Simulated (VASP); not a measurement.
# MgO2 (R-3m) in VASP: a series of runs, part 2 of 2

VASP 6.6.1.

## 5. Single point, PBEsol (strain +0.015 along x and y, -0.015 along z)

File INCAR:

```
PREC = Accurate
ENCUT = 520
EDIFF = 1E-6
ISMEAR = 0
SIGMA = 0.05
LREAL = False
LASPH = True
NELM = 60
ALGO = Normal
ISIF = 2
LWAVE = False
LCHARG = True
GGA = PS
LELF = True
LVHAR = True
NBANDS = 14
```

File KPOINTS:

```
Automatic mesh
0
Gamma
  12 12 12
```

File POSCAR:

```
MgO2
1.0
    1.6288324313      0.9404068427      3.4415691918
   -1.6288324313      0.9404068427      3.4415691918
    0.0000000000     -1.8808136853      3.4415691918
Mg O
1 2
Direct
    0.0000000000      0.0000000000      0.0000000000
    0.4287860000      0.4287860000      0.4287860000
    0.5712140000      0.5712140000      0.5712140000
```

Potentials or basis: VASP PAW PBE potentials, release 64 (Mg, O).

Command:

```console
cat potpaw_PBE.64/Mg/POTCAR potpaw_PBE.64/O/POTCAR > POTCAR
mpirun -np 1 vasp_std > vasp.out
```

OUTCAR:

```text
PREC = Accurate
   ENCUT = 520
   EDIFF = 1E-6
   ISMEAR = 0
   LREAL = False
   LASPH = True
   NELM = 60
   ISIF = 2
   GGA = PS

 ion  position               nearest neighbor table
   1  0.000  0.000  0.000-   3 2.12   3 2.12   2 2.12   2 2.12   3 2.12   2 2.12
   2  0.429  0.429  0.429-   3 1.47   1 2.12   1 2.12   1 2.12
   3  0.571  0.571  0.571-   2 1.47   1 2.12   1 2.12   1 2.12

  LATTYP: Found a trigonal (rhomboedric) cell.
 ALAT       =     3.9219712672
 COS(alpha) =     0.6550358244

  Lattice vectors:

 A1 = (   1.6288324313,   0.9404068427,   3.4415691918)
 A2 = (  -1.6288324313,   0.9404068427,   3.4415691918)
 A3 = (   0.0000000000,  -1.8808136853,   3.4415691918)

Analysis of symmetry for initial positions (statically):
=====================================================================
 Subroutine PRICEL returns:
 Original cell was already a primitive cell.

 Routine SETGRP: Setting up the symmetry group for a
 trigonal (rhombohedral) supercell.

 Subroutine GETGRP returns: Found 12 space group operations
 (whereof 12 operations were pure point group operations)
 out of a pool of 12 trial point group operations.

[... 183 lines left out ...]
     10      14.6855      0.00000
     11      16.5476      0.00000
     12      16.8535      0.00000
     13      16.8535      0.00000
     14      18.5786      0.00000
[... 377 lines left out ...]
      1     -18.3986      2.00000
      2     -12.1179      2.00000
      3      -4.1603      2.00000
      4      -3.1912      2.00000
      5      -1.6148      2.00000
      6       1.1685      2.00000
      7       1.5644      2.00000
      8       7.0128      0.00000
      9      11.4147      0.00000
     10      12.3068      0.00000
     11      14.8839      0.00000
     12      16.7584      0.00000
     13      17.1257      0.00000
     14      19.1756      0.00000

 [... further k-points ...]

------------------------ aborting loop because EDIFF is reached ----------------------------------------

  FORCE on cell =-STRESS in cart. coord.  units (eV):
  Direction    XX          YY          ZZ          XY          YZ          ZX
  --------------------------------------------------------------------------------------
  -------------------------------------------------------------------------------------
  Total       -1.5892283     -1.5892283      0.2020827      0.0000000      0.0000000      0.0000000
  in kB      -80.5001958    -80.5001958     10.2362215      0.0000000      0.0000000      0.0000000
  external PRESSURE =     -50.2547233 kB  Pullay stress =       0.0000000 kB

 VOLUME and BASIS-vectors are now :
 -----------------------------------------------------------------------------
  energy-cutoff  :      520.00
  volume of cell :       31.63
      direct lattice vectors                 reciprocal lattice vectors
     1.628832431  0.940406843  3.441569192     0.306968348  0.177228258  0.096855043
    -1.628832431  0.940406843  3.441569192    -0.306968348  0.177228258  0.096855043
     0.000000000 -1.880813685  3.441569192     0.000000000 -0.354456516  0.096855043

 POSITION                                       TOTAL-FORCE (eV/Angst)
 -----------------------------------------------------------------------------------
      0.00000      0.00000      0.00000         0.000000     -0.000000     -0.000000
      0.00000      0.00000      4.42709        -0.000000     -0.000000     -0.498271
      0.00000      0.00000      5.89762        -0.000000      0.000000      0.498271
 -----------------------------------------------------------------------------------
    total drift:                                0.000000     -0.000000      0.000000

  FREE ENERGIE OF THE ION-ELECTRON SYSTEM (eV)
  ---------------------------------------------------
  free  energy   TOTEN  =       -17.1778975253 eV

  energy  without entropy=      -17.1778975253  energy(sigma->0) =      -17.17789753
```

OSZICAR:

```text
N       E                     dE             d eps       ncg     rms          rms(c)
DAV:   1     0.450493151818E+02    0.45049E+02   -0.76170E+03  5884   0.912E+02
DAV:   2    -0.162258800294E+02   -0.61275E+02   -0.57109E+02  6940   0.193E+02
DAV:   3    -0.184981373658E+02   -0.22723E+01   -0.22663E+01  6060   0.358E+01
DAV:   4    -0.185069897453E+02   -0.88524E-02   -0.88520E-02  6438   0.255E+00
DAV:   5    -0.185070346328E+02   -0.44888E-04   -0.44887E-04  6090   0.171E-01    0.809E+00
DAV:   6    -0.173111370326E+02    0.11959E+01   -0.18044E+00  5676   0.112E+01    0.353E+00
DAV:   7    -0.171884410746E+02    0.12270E+00   -0.17043E-01  5904   0.356E+00    0.166E+00
DAV:   8    -0.171770639852E+02    0.11377E-01   -0.56130E-02  5526   0.221E+00    0.242E-01
DAV:   9    -0.171778363485E+02   -0.77236E-03   -0.11069E-02  6018   0.767E-01    0.995E-02
DAV:  10    -0.171778578809E+02   -0.21532E-04   -0.65474E-04  5826   0.233E-01    0.390E-02
DAV:  11    -0.171778950087E+02   -0.37128E-04   -0.81535E-05  5664   0.732E-02    0.847E-03
DAV:  12    -0.171778972163E+02   -0.22076E-05   -0.42859E-06  6606   0.163E-02    0.260E-03
DAV:  13    -0.171778975253E+02   -0.30898E-06   -0.30539E-07  4306   0.498E-03
   1 F= -.17177898E+02 E0= -.17177898E+02  d E =-.634044E-11
```

It took 97 s on 1 thread of Intel Xeon Platinum 8488C (Sapphire Rapids), shared host; peak memory 0.23 GiB.

Results:

```
Free energy            : -17.1779 eV
Pressure               : -5.0 GPa
Largest force          : 0.498 eV/Å
Band gap on the k mesh : 2.55 eV
```

Forces in eV/Å, atoms in the order of the input:
```
Mg   0.000  0.000  0.000
O    0.000  0.000 -0.498
O    0.000  0.000  0.498
```

Levels at points of the mesh, in eV from the valence-band top:
| k point | band 3 | band 4 | band 5 | band 6 | band 7 | band 8 | band 9 | band 10 | band 11 | band 12 |
| --- | --- | --- | --- | --- | --- | --- | --- | --- | --- | --- |
| (0.00, 0.00, 0.00) | -7.77 | -3.56 | -3.56 | -0.84 | -0.84 | 4.12 | 5.04 | 12.06 | 13.92 | 14.23 |
| (0.50, 0.00, 0.00) | -6.77 | -6.17 | -3.86 | -1.30 | -1.01 | 4.41 | 8.17 | 9.62 | 12.22 | 13.81 |
| (0.50, 0.50, 0.00) | -6.11 | -5.49 | -4.57 | -2.10 | -0.08 | 3.77 | 7.30 | 10.44 | 12.09 | 12.61 |
| (0.50, 0.50, 0.50) | -5.02 | -4.08 | -4.08 | 0.00 | 0.00 | 2.55 | 4.49 | 9.21 | 13.49 | 13.49 |

Caveat: the cell differs from its parent crystal (strain +0.015 along x and y, -0.015 along z); the stress differs along the axes, from -8 to 1 GPa; the PAW data sets were made with another functional, which shifts forces and pressure a little. A k mesh can miss the band edges.

## 6. Single point, PBEsol (strain +0.000 along x and y, +0.030 along z)

File INCAR:

```
SYSTEM = MgO2
PREC     = Accurate       ! precision mode
ENCUT    = 520            ! plane-wave cutoff, eV
EDIFF    = 1E-7           ! SCF threshold, eV
ISMEAR   = 0              ! smearing method
SIGMA    = 0.05           ! smearing width, eV
LREAL    = .FALSE.        ! projectors in reciprocal space
LASPH    = .TRUE.         ! aspherical terms in the spheres
NELM     = 80             ! most SCF steps
ALGO     = Normal         ! electronic algorithm
ISIF     = 2              ! what is computed and relaxed
LWAVE    = .FALSE.        ! write WAVECAR
LCHARG   = .TRUE.         ! write CHGCAR
GGA      = PS             ! functional
LELF     = .TRUE.         ! ELF
LVHAR    = .TRUE.       
NBANDS   = 14             ! bands
```

File KPOINTS:

```
regular mesh
0
G
  12 12 12
  0 0 0
```

File POSCAR:

```
MgO2
1.0
    1.6047610160      0.9265092046      3.5987982411
   -1.6047610160      0.9265092046      3.5987982411
    0.0000000000     -1.8530184092      3.5987982411
Mg O
1 2
Direct
    0.0000000000      0.0000000000      0.0000000000
    0.4287860000      0.4287860000      0.4287860000
    0.5712140000      0.5712140000      0.5712140000
```

Potentials or basis: VASP PAW PBE potentials, release 64 (Mg, O).

Command:

```console
cat potpaw_PBE.64/Mg/POTCAR potpaw_PBE.64/O/POTCAR > POTCAR
mpirun -np 1 vasp_std > vasp.out
```

Wall time 2.1 min (1 thread of Intel Xeon Platinum 8488C (Sapphire Rapids), shared host); peak memory 0.22 GiB.

Results (log left out):

```yaml
Free_energy: -17.1317 eV
Pressure: -9.7 GPa
Largest_force: 0.792 eV/Å
Band_gap_on_the_k_mesh: 1.63 eV
```

Forces on the atoms (eV/Å):
```
Mg   0.000  0.000  0.000
O    0.000  0.000  0.792
O    0.000  0.000 -0.792
```

Stress tensor (GPa, compression positive):
```
 -4.80   0.00   0.00
  0.00  -4.80   0.00
  0.00   0.00 -19.51
```

Levels at points of the mesh, in eV from the valence-band top:
| k point | band 5 | band 6 | band 7 | band 8 | band 9 | band 10 |
| --- | --- | --- | --- | --- | --- | --- |
| (0.00, 0.00, 0.00) | -2.94 | -0.73 | -0.73 | 4.29 | 4.64 | 11.58 |
| (0.50, 0.00, 0.00) | -3.28 | -1.19 | -1.18 | 3.60 | 8.64 | 10.22 |
| (0.50, 0.50, 0.00) | -3.92 | -2.16 | -0.16 | 2.91 | 8.02 | 11.06 |
| (0.50, 0.50, 0.50) | -3.42 | 0.00 | 0.00 | 1.63 | 5.22 | 8.96 |

Caveat: the cell differs from its parent crystal (strain +0.000 along x and y, +0.030 along z); the stress differs along the axes, from -20 to -5 GPa; the PAW data sets were made with another functional, which shifts forces and pressure a little. A k mesh can miss the band edges.

## 7. The runs side by side

| potentials or basis | cell | cutoff (eV) | gap on the mesh (eV) | pressure (GPa) | largest force (eV/Å) |
| --- | --- | --- | --- | --- | --- |
| VASP PAW PBE potentials, release 64 (Mg_sv, O) | a = 3.909 Å, angles 48.5°, 3 atoms | 840 | 2.52 | -1.7 | 0.25 |
| VASP PAW PBE potentials, release 64 (Mg, O) | a = 3.876 Å, angles 49.7°, 3 atoms | 520 | 2.85 | -2.1 | 1.03 |
| VASP PAW PBE potentials, release 64 (Mg, O) | a = 4.001 Å, angles 47.3°, 3 atoms | 520 | 1.91 | -7.5 | 0.49 |
| VASP PAW PBE potentials, release 64 (Mg, O) | a = 3.922 Å, angles 49.1°, 3 atoms | 520 | 2.55 | -5.0 | 0.50 |
| VASP PAW PBE potentials, release 64 (Mg, O) | a = 4.048 Å, angles 46.7°, 3 atoms | 520 | 1.63 | -9.7 | 0.79 |

Alike in all rows: task single point; level PBEsol; no spin polarisation; k mesh 12 × 12 × 12; smearing gaussian 0.05 eV.

Caveats: the PAW data sets were made with another functional, which shifts forces and pressure a little; the stress differs along the axes, from -3 to 2 GPa (at least some runs); the stress differs along the axes, from -8 to 9 GPa (at least some runs); the stress differs along the axes, from -13 to -5 GPa (at least some runs); the stress differs along the axes, from -8 to 1 GPa (at least some runs); the stress differs along the axes, from -20 to -5 GPa (at least some runs).

Total energies depend on the potentials used, so only differences within one code and one set of settings carry meaning.
